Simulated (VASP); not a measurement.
# CdHg2Se3 (I-4m2) in VASP: notebook

Runs on CdHg2Se3. Level: PBE. Tasks: single point, relaxation of cell and atoms.

All numbers are computed with VASP 6.6.1; they aren't measurements. Logs are shortened: lines on timing, memory, paths and dates and some standing lists are left out, and cuts for length are marked.

**1. The cell of the first run**

It takes space group I-4m2 (No. 119, tetragonal). The conventional cell has a = 4.250 Å, b = 4.250 Å, c = 18.031 Å, α = 90.00°, β = 90.00°, γ = 90.00°. Within 3.4 Å of Cd (site symmetry -4m2) lie 4 Se at 2.60 Å. Hg (site symmetry 2mm) has 4 Se at 2.60 Å within 3.4 Å. Within 3.4 Å of Se (site symmetry -4m2) lie 4 Hg at 2.60 Å. Se (site symmetry 2mm) has 2 Cd at 2.60 Å and 2 Hg at 2.60 Å within 3.4 Å.

**2. Single point, PBE**

Contents of INCAR:

```
SYSTEM = CdHg2Se3
PREC = Accurate
ENCUT = 520
EDIFF = 1E-7
ISMEAR = 0
SIGMA = 0.1
LREAL = .FALSE.
LASPH = .TRUE.
NELM = 80
ALGO = Normal
ISIF = 2
LWAVE = .FALSE.
LCHARG = .FALSE.
GGA = PE
NBANDS = 36
```

Contents of KPOINTS:

```
regular mesh
0
G
  6 6 6
  0 0 0
```

Contents of POSCAR:

```
CdHg2Se3
1.0
   -2.1249808000      2.1249808000      9.0155300200
    2.1249808000     -2.1249808000      9.0155300200
    2.1249808000      2.1249808000     -9.0155300200
Cd Hg Se
1 2 3
Direct
    0.5000000000      0.5000000000      0.0000000000
    0.8333333300      0.8333333300      0.0000000000
    0.1666666700      0.1666666700      0.0000000000
    0.2500000000      0.7500000000      0.5000000000
    0.5833333300      0.0833333300      0.5000000000
    0.9166666700      0.4166666700      0.5000000000
```

Potentials or basis: VASP PAW PBE potentials, release 64 (Cd, Hg, Se).

Launch:

```sh
> cat potpaw_PBE.64/Cd/POTCAR potpaw_PBE.64/Hg/POTCAR potpaw_PBE.64/Se/POTCAR > POTCAR
> mpirun -np 1 vasp_std > vasp.out
```

OUTCAR:

```text
SYSTEM = CdHg2Se3
   PREC = Accurate
   ENCUT = 520
   EDIFF = 1E-7
   ISMEAR = 0
   LREAL = .FALSE.
   LASPH = .TRUE.
   NELM = 80
   ISIF = 2
   GGA = PE

 ion  position               nearest neighbor table
   1  0.500  0.500  0.000-   6 2.60   5 2.60   5 2.60   6 2.60
   2  0.833  0.833  0.000-   4 2.60   4 2.60   6 2.60   6 2.60
   3  0.167  0.167  0.000-   4 2.60   4 2.60   5 2.60   5 2.60
   4  0.250  0.750  0.500-   3 2.60   2 2.60   2 2.60   3 2.60
   5  0.583  0.083  0.500-   1 2.60   1 2.60   3 2.60   3 2.60
   6  0.917  0.417  0.500-   1 2.60   1 2.60   2 2.60   2 2.60

  LATTYP: Found a body centered tetragonal cell.
 ALAT       =     4.2499616000
 C/A-ratio  =     4.2426406959

  Lattice vectors:

 A1 = (  -2.1249808000,   2.1249808000,   9.0155300200)
 A2 = (   2.1249808000,  -2.1249808000,   9.0155300200)
 A3 = (   2.1249808000,   2.1249808000,  -9.0155300200)

Analysis of symmetry for initial positions (statically):
=====================================================================
 Subroutine PRICEL returns:
 Original cell was already a primitive cell.

 Routine SETGRP: Setting up the symmetry group for a
 body centered tetragonal supercell.

 Subroutine GETGRP returns: Found  8 space group operations
 (whereof  8 operations were pure point group operations)
 out of a pool of 16 trial point group operations.

The static configuration has the point symmetry D_2d.

Analysis of symmetry for dynamics (positions and initial velocities):
=====================================================================
 Subroutine PRICEL returns:
 Original cell was already a primitive cell.

 Routine SETGRP: Setting up the symmetry group for a
 body centered tetragonal supercell.

 Subroutine GETGRP returns: Found  8 space group operations
 (whereof  8 operations were pure point group operations)
 out of a pool of 16 trial point group operations.

The dynamic configuration has the point symmetry D_2d.

 Subroutine INISYM returns: Found  8 space group operations
 (whereof  8 operations are pure point group operations),
 and found     1 'primitive' translations

----------------------------------------------------------------------------------------

                                     Primitive cell

  volume of cell :     162.8401

  direct lattice vectors                    reciprocal lattice vectors
    -2.124980800  2.124980800  9.015530020     0.000000000  0.235296244  0.055459856
[... 97 lines left out ...]
   NSW    =      0    number of steps for IOM
   IBRION =     -1    ionic relax: 0-MD 1-quasi-New 2-CG
   NFREE  =      0    steps in history (QN), initial steepest desc. (CG)
   ISIF   =      2    stress and relaxation
   ISYM   =      2    0-nonsym 1-usesym 2-fastsym
   POTIM  = 0.5000    time-step for ionic-motion
   TEBEG  =    0.0;   TEEND  =   0.0 temperature during run
   PSTRESS=    0.0 pullay stress
   NELECT =      54.0000    total number of electrons
   NUPDOWN=      -1.0000    fix difference up-down
   EMIN   =  10.00;   EMAX   =-10.00  energy-range for DOS
   EFERMI =   0.00;   METHOD = LEGACY
   ISMEAR =     0;   SIGMA  =   0.10  broadening in eV -4-tet -1-fermi 0-gaus
   EFERMI_NEDOS =   21; number of points for ismear=-14 and -15
   IALGO  =     38    algorithm
   IMIX   =      4    mixing-type and parameters
     AMIX     =   0.40;   BMIX     =  1.00
     AMIX_MAG =   1.60;   BMIX_MAG =  1.00
  volume/ion in A,a.u.               =      27.14       183.15
  Fermi-wavevector in a.u.,A,eV,Ry     =   1.133145  2.141334 17.470134  1.284019
  Thomas-Fermi vector in A             =   2.269848
   LORBIT       =      0    0 simple, 1 ext, 2 COOP (PROOUT), +10 PAW based schemes
   GGA     = PE    functional components
   LHFCALC =     F    Hartree Fock is set to
   AEXX    =    0.0000 exact exchange contribution
   IVDW    =     0    specifies the selected vdW correction
   LEPSILON=     F    determine dielectric tensor
   LRPA    =     F    only Hartree local field effects (RPA)
 non-spin polarized calculation
 Gauss-broadening in eV      SIGMA  =   0.10
  energy-cutoff  :      520.00
  volume of cell :      162.84
 maximum number of plane-waves:      4400
   NGX = 35   NGY = 35   NGZ = 35

 number of electron      54.0000002 magnetization

 Free energy of the ion-electron system (eV)
  ---------------------------------------------------
  ext. energy  EPLUGINS =         0.00000000
  ---------------------------------------------------
  free energy    TOTEN  =       -13.26541562 eV

  energy without entropy =      -13.26443024  energy(sigma->0) =      -13.26492293

 E-fermi :   1.8753     XC(G=0):  -9.1612

 val. band max:        1.8347358986   @ k =   0.0000   0.0000   0.0000
 cond. band min:       2.3324045523   @ k =  -0.1667  -0.1667   0.1667
 fundamental gap:      0.4976686537
 Fermi energy:         1.8753066739

 k-point     1 :       0.0000    0.0000    0.0000
  band No.  band energies     occupation
      1     -11.6299      2.00000
      2     -11.1326      2.00000
      3     -11.1142      2.00000
      4      -6.4849      2.00000
      5      -6.4849      2.00000
      6      -6.4017      2.00000
[... 925 lines left out ...]
     35       7.7797      0.00000
     36       8.3921      0.00000

 [... further k-points ...]

------------------------ aborting loop because EDIFF is reached ----------------------------------------

  FORCE on cell =-STRESS in cart. coord.  units (eV):
  Direction    XX          YY          ZZ          XY          YZ          ZX
  --------------------------------------------------------------------------------------
  -------------------------------------------------------------------------------------
  Total        6.9259758      6.9259758      6.8292692      0.0000000     -0.0000000     -0.0000000
  in kB       68.1444159     68.1444159     67.1929236      0.0000000     -0.0000000     -0.0000000
  external PRESSURE =      67.8272518 kB  Pullay stress =       0.0000000 kB

 VOLUME and BASIS-vectors are now :
 -----------------------------------------------------------------------------
  energy-cutoff  :      520.00
  volume of cell :      162.84
      direct lattice vectors                 reciprocal lattice vectors
    -2.124980800  2.124980800  9.015530020     0.000000000  0.235296244  0.055459856
     2.124980800 -2.124980800  9.015530020     0.235296244  0.000000000  0.055459856
     2.124980800  2.124980800 -9.015530020     0.235296244  0.235296244  0.000000000

 POSITION                                       TOTAL-FORCE (eV/Angst)
 -----------------------------------------------------------------------------------
      0.00000      0.00000      9.01553        -0.000000     -0.000000     -0.000000
      0.00000      0.00000     15.02588        -0.000000     -0.000000     -0.000317
      0.00000      0.00000      3.00518        -0.000000     -0.000000      0.000317
      2.12498     -0.00000      4.50777        -0.000000     -0.000000     -0.000000
      0.00000      2.12498      1.50259        -0.000000     -0.000000     -0.214515
     -0.00000      2.12498      7.51294         0.000000      0.000000      0.214515
 -----------------------------------------------------------------------------------
    total drift:                                0.000000     -0.000000     -0.000000

  FREE ENERGIE OF THE ION-ELECTRON SYSTEM (eV)
  ---------------------------------------------------
  free  energy   TOTEN  =       -13.2654156218 eV

  energy  without entropy=      -13.2644302427  energy(sigma->0) =      -13.26492293
```

OSZICAR:

```text
N       E                     dE             d eps       ncg     rms          rms(c)
DAV:   1     0.391616220698E+03    0.39162E+03   -0.25287E+04  2160   0.135E+03
DAV:   2     0.900100954415E+01   -0.38262E+03   -0.36998E+03  2340   0.331E+02
DAV:   3    -0.140220656190E+02   -0.23023E+02   -0.22855E+02  2544   0.800E+01
DAV:   4    -0.142631393394E+02   -0.24107E+00   -0.24073E+00  2452   0.773E+00
DAV:   5    -0.142648950245E+02   -0.17557E-02   -0.17555E-02  2496   0.654E-01    0.141E+01
DAV:   6    -0.132915394434E+02    0.97336E+00   -0.19071E+00  2764   0.136E+01    0.107E+01
DAV:   7    -0.132911948146E+02    0.34463E-03   -0.12146E+00  2364   0.523E+00    0.295E+00
DAV:   8    -0.132652938225E+02    0.25901E-01   -0.22026E-01  2372   0.410E+00    0.807E-01
DAV:   9    -0.132652929794E+02    0.84306E-06   -0.24656E-02  2448   0.141E+00    0.318E-01
DAV:  10    -0.132653493130E+02   -0.56334E-04   -0.15085E-03  2396   0.328E-01    0.726E-02
DAV:  11    -0.132654000599E+02   -0.50747E-04   -0.22373E-04  2436   0.886E-02    0.305E-02
DAV:  12    -0.132654111735E+02   -0.11114E-04   -0.79682E-05  2476   0.789E-02    0.191E-02
DAV:  13    -0.132654152854E+02   -0.41120E-05   -0.17647E-05  2348   0.359E-02    0.240E-03
DAV:  14    -0.132654155389E+02   -0.25349E-06   -0.21290E-06  2496   0.708E-03    0.190E-03
DAV:  15    -0.132654156218E+02   -0.82869E-07   -0.27628E-07  1960   0.402E-03
   1 F= -.13265416E+02 E0= -.13264923E+02  d E =-.985379E-03
```

Wall time 8 min (1 thread of Intel Xeon Platinum 8488C (Sapphire Rapids), shared host); peak memory 0.76 GiB.

Results:

```yaml
Free_energy: -13.2654 eV
Pressure: 6.8 GPa
Largest_force: 0.215 eV/Å
Band_gap_on_the_k_mesh: zero (filled and empty bands touch)
```

Forces on the atoms (eV/Å):
```
Cd   0.000  0.000  0.000
Hg   0.000  0.000  0.000
Hg   0.000  0.000  0.000
Se   0.000  0.000  0.000
Se   0.000  0.000 -0.215
Se   0.000  0.000  0.215
```

Stress tensor (GPa, compression positive):
```
6.81 0.00 0.00
0.00 6.81 0.00
0.00 0.00 6.72
```

Levels at points of the mesh, in eV from the Fermi level:
| k point | band 25 | band 26 | band 27 | band 28 | band 29 | band 30 |
| --- | --- | --- | --- | --- | --- | --- |
| (0.00, 0.00, 0.00) | -0.42 | -0.06 | -0.04 | -0.04 | 2.89 | 3.11 |
| (0.50, 0.00, 0.00) | -1.02 | -0.96 | -0.92 | 1.41 | 2.35 | 2.91 |
| (0.50, 0.50, 0.00) | -2.50 | -2.36 | -2.34 | 2.90 | 2.92 | 3.62 |
| (0.50, 0.50, 0.50) | -0.89 | -0.59 | -0.59 | 1.63 | 1.96 | 2.91 |

Caveat: the cell stands under pressure; semilocal functionals underestimate gaps, and a narrow one can read as zero; spin-orbit coupling is left out, which moves the levels of the heavy elements.

[end of part 1 of 2]

The gap in the log of VASP goes by the Fermi energy; the results here count the filled bands.